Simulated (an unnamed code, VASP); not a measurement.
ZrB2 in VASP and in the unnamed code

INCAR

```
  PREC = Accurate
  ENCUT = 520
  EDIFF = 1E-6
  ISMEAR = -1
  SIGMA = 0.05
  LREAL = False
  LASPH = True
  NELM = 100
  ALGO = Normal
  ISIF = 2
  LWAVE = False
  LCHARG = False
  GGA = RP
  NBANDS = 16
```

Contents of KPOINTS:

```
Automatic mesh
0
Gamma
  6 6 4
```

File POSCAR:

```
ZrB2
1.0
    3.1700000000      0.0000000000      0.0000000000
   -1.5850000000      2.7453005300      0.0000000000
    0.0000000000      0.0000000000      3.5330000000
Zr B
1 2
Direct
    0.0000000000      0.0000000000      0.0000000000
    0.6666666667      0.3333333333      0.5000000000
    0.3333333333      0.6666666667      0.5000000000
```

The input input.yaml:

```yaml
crystal:
  lattice:
    - [3.17, 0.0, 0.0]
    - [-1.585, 2.74530053, 0.0]
    - [0.0, 0.0, 3.533]
  atoms:
    - { symbol: Zr, position: [0.0, 0.0, 0.0] }
    - { symbol: B, position: [0.6666666667, 0.3333333333, 0.5] }
    - { symbol: B, position: [0.3333333333, 0.6666666667, 0.5] }
hamiltonian:
  xc: rpbe
  pseudopotentials: { kind: paw }
kpoints:
  mp_grid: { grid: [6, 6, 4] }
  band_path:
    path:
      - [[0.0, 0.0, 0.0], [0.5, 0.0, 0.0], [0.3333333333, 0.3333333333, 0.0], [0.0, 0.0, 0.0], [0.0, 0.0, 0.5], [0.5, 0.0, 0.5], [0.3333333333, 0.3333333333, 0.5], [0.0, 0.0, 0.5]]
      - [[0.5, 0.0, 0.5], [0.5, 0.0, 0.0]]
      - [[0.3333333333, 0.3333333333, 0.0], [0.3333333333, 0.3333333333, 0.5]]
    npoints: 14
scf:
  occupations: { method: fermi_dirac, width: 0.05 }
  n_extra_bands: 7
output:
  forces: true
  stress: true
  eigenvalues: true
  fatbands: false
```

Alike in both runs: functional RPBE; k mesh 6 × 6 × 4; occupations fermi-dirac, width 0.05 eV; no spin polarisation.

|  | VASP | unnamed code |
| --- | --- | --- |
| version | VASP 6.6.1 | unnamed code |
| potentials or method | VASP PAW PBE potentials, release 64 (Zr_sv, B) | unnamed-code PAW |
| plane-wave cutoff (eV) | 520 | 420 |
| valence electrons in the cell | 18 | 18 |
| task | single point | band structure |

|  | VASP | unnamed code | unnamed code less VASP |
| --- | --- | --- | --- |
| gap on the k mesh at the Fermi level (eV) | none | none | - |
| pressure (GPa) | 4.6 | 4.6 | -0.06 |
| traceless stress, the component that is largest in VASP (GPa) | -1.23 | -1.27 | -0.048 |

VASP's potentials were made for PBE, not for RPBE. A gap of «none» marks a metal or a gap that the smearing closes.

The k mesh is coarse, so the values compare programs but aren't converged.

Time and hardware:

- unnamed code: 1.9 s of wall time on 2 threads of an Arm Neoverse V1, started by `dft run input.yaml --threads 2 --pin off --max-ram 5632MiB --backend cpu --events-out ev --progress --plain --runs-dir out`.

Each run was timed once on a host shared with other jobs, which can slow it. A time includes anything else that the run computed. The unnamed code was a development build. These times show the scale of the cost.
